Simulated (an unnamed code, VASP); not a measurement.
One calculation of Ta2N, two programs

The input INCAR:

```
SYSTEM = Ta2N
ALGO = Normal ; EDIFF = 1E-6
ENCUT = 700 ; GGA_COMPAT = .False.
ISIF = 2 ; ISMEAR = 0
LASPH = .True. ; LCHARG = .False.
LREAL = .False. ; LWAVE = .False.
NBANDS = 22 ; NELM = 120
PREC = Accurate ; SIGMA = 0.15
```

The input KPOINTS:

```
k-points
0
Gamma
  15 15 8
  0 0 0
```

POSCAR

```
Ta2N
1.0
    3.0618406011      0.0000000000      0.0000000000
   -1.5309203006      2.6516317429      0.0000000000
    0.0000000000      0.0000000000      5.1222640622
Ta N
2 1
Direct
    0.6666666667      0.3333333333      0.7466885012
    0.3333333333      0.6666666667      0.2533114988
    0.0000000000      0.0000000000      0.0000000000
```

Input for the unnamed code:

```yaml
crystal:
  lattice:
    - [3.0618406011, 0.0, 0.0]
    - [-1.5309203006, 2.6516317429, 0.0]
    - [0.0, 0.0, 5.1222640622]
  atoms:
    - { symbol: Ta, position: [0.6666666667, 0.3333333333, 0.7466885012] }
    - { symbol: Ta, position: [0.3333333333, 0.6666666667, 0.2533114988] }
    - { symbol: "N", position: [0.0, 0.0, 0.0] }
basis:
  ecutwfc: 520.0
kpoints:
  mp_grid: { grid: [15, 15, 8] }
hamiltonian:
  xc: lda
  pseudopotentials: { kind: paw, paw: { folder: soft_1 } }
scf:
  occupations: { method: gaussian, width: 0.15 }
output:
  forces: true
  stress: true
  eigenvalues: true
  write_density: true
  write_potential: true
  elf: true
  volumetric_format: npy
```

Change from the starting cell: engineering shear strain xy +0.0000, normal strain along z +0.0700.

Alike in both runs: task single point; functional LDA; k mesh 15 × 15 × 8; occupations gaussian, width 0.15 eV; no spin polarisation.

|  | VASP | unnamed code |
| --- | --- | --- |
| version | VASP 6.6.1 | unnamed code |
| potentials or method | VASP PAW LDA potentials, release 64 (Ta_sv_GW, N) | scalar-relativistic, plane waves, PAW |
| plane-wave cutoff (eV) | 700 | 520 |
| valence electrons in the cell | 31 | 31 |

VASP gave:

* gap on the k mesh at the Fermi level (eV): none
* pressure (GPa): -17.5
* traceless stress, the component that is largest in VASP (GPa): -8.03
* rms of the force components (eV/Å): 0.010

Q: Estimate the unnamed code's values.

A: gap on the k mesh at the Fermi level (eV): none; pressure (GPa): -18.2; traceless stress, the component that is largest in VASP (GPa): -7.90; rms of the force components (eV/Å): 0.005.

The unnamed code warns that its potentials were made for another functional, while VASP's fit it. LDA's correlation is that of Perdew and Zunger in VASP and of Perdew and Wang (1992) in the unnamed code. Atom by atom the forces differ by 0.015 eV/Å (rms over components). A gap of «none» marks a metal or a gap that the smearing closes.

Spin-orbit coupling is off throughout.

Run times:

|  | unnamed code | VASP |
| --- | --- | --- |
| wall time | 12 s | not given |
| run on | 2 threads | 1 core |
| processor | Arm Neoverse N1 | Intel Xeon 6975P-C (Granite Rapids) |
| launch command | `dft run input.yaml --threads 2 --pin off --max-ram 4096MiB --backend cpu --events-out ev --progress --plain --runs-dir out` | `mpirun -np 1 vasp_std > vasp.out` |

Each time is that of a single run on a host shared with other jobs, which can slow it. A time includes anything else that the run computed. The unnamed code was a development build.
